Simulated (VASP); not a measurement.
A run of VASP 6.6.1 is set up as follows.

The input INCAR:

```
PREC = Accurate
ENCUT = 400
EDIFF = 1E-6
ISMEAR = -1
SIGMA = 0.15
LREAL = Auto
LASPH = True
NELM = 120
ALGO = Normal
ISIF = 2
LWAVE = False
LCHARG = True
GGA = PE
IVDW = 12
LELF = True
LVHAR = True
NBANDS = 70
GGA_COMPAT = False
```

File KPOINTS:

```
Automatic mesh
0
Gamma
  3 3 3
```

File POSCAR:

```
Al32H
1.0
    8.1000000000      0.0000000000      0.0000000000
    0.0000000000      8.1000000000      0.0000000000
    0.0000000000      0.0000000000      8.1000000000
Al H
32 1
Direct
    0.5031053086     -0.0015404938     -0.0012771605
    0.7534174074      0.2488635802      0.0005497531
    0.7534244444      0.0003240741      0.2491055556
    0.0036050617     -0.0009201235     -0.0006454321
    0.2529697531      0.2482979012     -0.0014520988
    0.5034819753      0.4989483951      0.0008587654
    0.7534074074      0.7511962963     -0.0038490123
    0.2529670370     -0.0017201235      0.2485707407
    0.4998502469      0.2454730864      0.2457443210
    0.7630050617      0.5077179012      0.2372272840
    0.5034814815      0.0006150617      0.4992158025
    0.7630150617      0.2369872840      0.5079837037
    0.7534128395     -0.0041180247      0.7514656790
    0.0057103704      0.4987661728     -0.0039191358
    0.2535388889      0.7492634568     -0.0004880247
    0.0038933333      0.2492859259      0.2495443210
    0.2545808642      0.4989091358      0.2493074074
    0.5040914815      0.7493228395      0.2497932099
    0.0057183951     -0.0041903704      0.4990360494
    0.2545681481      0.2490529630      0.4991627160
    0.4885628395      0.5103325926      0.5106323457
    0.7522458025      0.7486513580      0.4982090123
    0.2535480247     -0.0007561728      0.7495254321
    0.5040997531      0.2495300000      0.7495537037
    0.7522522222      0.4979672840      0.7488724691
    0.0051590123      0.7507827160      0.2473222222
    0.0028330864      0.4980470370      0.4983014815
    0.2495769136      0.7521085185      0.4992069136
    0.0051751852      0.2470476543      0.7510585185
    0.2495667901      0.4989411111      0.7523882716
    0.5016225926      0.7514671605      0.7517312346
    0.0028506173      0.7486349383      0.7489048148
    0.6436707407      0.3952630864      0.3957745679
```

Potentials or basis: VASP PAW PBE potentials, release 64 (Al, H).

Command:

```bash
$ cat potpaw_PBE.64/Al/POTCAR potpaw_PBE.64/H/POTCAR > POTCAR
$ mpirun -np 1 vasp_std > vasp.out
```

Task: What does it give for the largest force?

Result: 0.299 eV/Å.

Task: Predict the band gap on the k mesh.

Result: Zero (an odd number of electrons rules out a gap without spin polarisation).

Stress tensor (GPa, compression positive):
```
-3.14 -0.15 -0.14
-0.15 -3.16 -0.09
-0.14 -0.09 -3.16
```

Cost: the PBE+D3(BJ) single point behind this (33 atoms in its input) needed 16 min of wall time on one MPI rank of virtual AMD Turin. The host was shared with other jobs.
